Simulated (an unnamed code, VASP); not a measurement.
# GaN in VASP and in the unnamed code

```
CELL_PARAMETERS angstrom
0.00000 2.37895 2.02210
2.37895 0.00000 2.02210
2.37895 2.37895 0.00000
ATOMIC_POSITIONS crystal
Ga 0.00000 0.00000 0.00000
N 0.75000 0.75000 0.75000
```

Alike in both runs: task single point; functional r2SCAN; k mesh 12 × 12 × 12; occupations gaussian, width 0.05 eV; no spin polarisation.

|  | VASP | unnamed code |
| --- | --- | --- |
| version | VASP 6.6.1 | unnamed code |
| potentials or method | VASP PAW PBE potentials, release 64 (Ga_d, N) | scalar-relativistic, plane waves, PAW |
| plane-wave cutoff (eV) | 520 | 500 |
| valence electrons in the cell | 18 | 18 |

VASP gave:

```
gap on the k mesh at the Fermi level (eV)                     : 1.69
least direct gap on the mesh (eV)                             : 1.69
pressure (GPa)                                                : -2.1
traceless stress, the component that is largest in VASP (GPa) : 9.87
```

**Question.** Estimate the unnamed code's values.

**Answer.** gap on the k mesh at the Fermi level (eV): 1.70; least direct gap on the mesh (eV): 1.70; pressure (GPa): -3.1; traceless stress, the component that is largest in VASP (GPa): 10.08.

VASP's potentials were made for PBE, not for r2SCAN. With one functional, cell and mesh, what is left measures potentials, basis and numerics.

Time and hardware:

|  | VASP | unnamed code |
| --- | --- | --- |
| wall time | not given | 6.8 s |
| run on | 1 core | 1 thread |
| processor | AMD EPYC 7R32 (Zen 2) | Intel Xeon Platinum 8488C (Sapphire Rapids) |
| launch command | `mpirun -np 1 vasp_std > vasp.out` | `dft run input.yaml --threads 1 --pin off --max-ram 2560MiB --backend cpu --events-out ev --progress --plain --runs-dir out` |

Each time is that of a single run on a host shared with other jobs, which can slow it. A time includes anything else that the run computed. The unnamed code was a development build.
